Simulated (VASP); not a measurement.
Here is a VASP 6.6.1 calculation.

Contents of INCAR:

```
SYSTEM = SiO2
PREC     = Accurate       ! precision mode
ENCUT    = 520            ! plane-wave cutoff, eV
EDIFF    = 1E-6           ! SCF threshold, eV
ISMEAR   = 0              ! smearing method
SIGMA    = 0.05           ! smearing width, eV
LREAL    = .False.        ! projectors in reciprocal space
LASPH    = .True.         ! aspherical terms in the spheres
NELM     = 100            ! most SCF steps
ALGO     = Normal         ! electronic algorithm
ISIF     = 2              ! what is computed and relaxed
LWAVE    = .False.        ! write WAVECAR
LCHARG   = .False.        ! write CHGCAR
GGA      = PE             ! functional
NBANDS   = 25             ! bands
```

KPOINTS

```
Automatic mesh
0
Gamma
  8 8 8
  0 0 0
```

Contents of POSCAR:

```
SiO2
1.0
   -2.4347745043      2.4347745043      3.9314228146
    2.4347745043     -2.4347745043      3.9314228146
    2.4347745043      2.4347745043     -3.9314228146
Si O
2 4
Direct
    0.0000000000      0.0000000000      0.0000000000
    0.7500000000      0.2500000000      0.5000000000
    0.9670112748      0.6250000000      0.8420112748
    0.3750000000      0.2170112748      0.3420112748
    0.7829887252      0.1250000000      0.1579887252
    0.8750000000      0.0329887252      0.6579887252
```

Potentials or basis: VASP PAW PBE potentials, release 64 (Si, O).

Launch:

```console
$ cat potpaw_PBE.64/Si/POTCAR potpaw_PBE.64/O/POTCAR > POTCAR
$ mpirun -np 1 vasp_std > vasp.out
```

**Question.** What does it give for the pressure?

**Answer.** -0.5 GPa.

**Question.** What does it give for the largest force?

**Answer.** 0.083 eV/Å.

**Question.** Estimate the band gap on the k mesh.

**Answer.** 5.56 eV.

Stress tensor (GPa, compression positive):
```
 1.52  0.00  0.00
 0.00  1.52  0.00
 0.00  0.00 -4.53
```

Caveat: the stress differs along the axes, from -5 to 2 GPa. A k mesh can miss the band edges.

The PBE single point behind this (6 atoms in its input) needed 1.8 min on one MPI rank of Intel Xeon Platinum 8488C (Sapphire Rapids). The host was shared with other jobs.
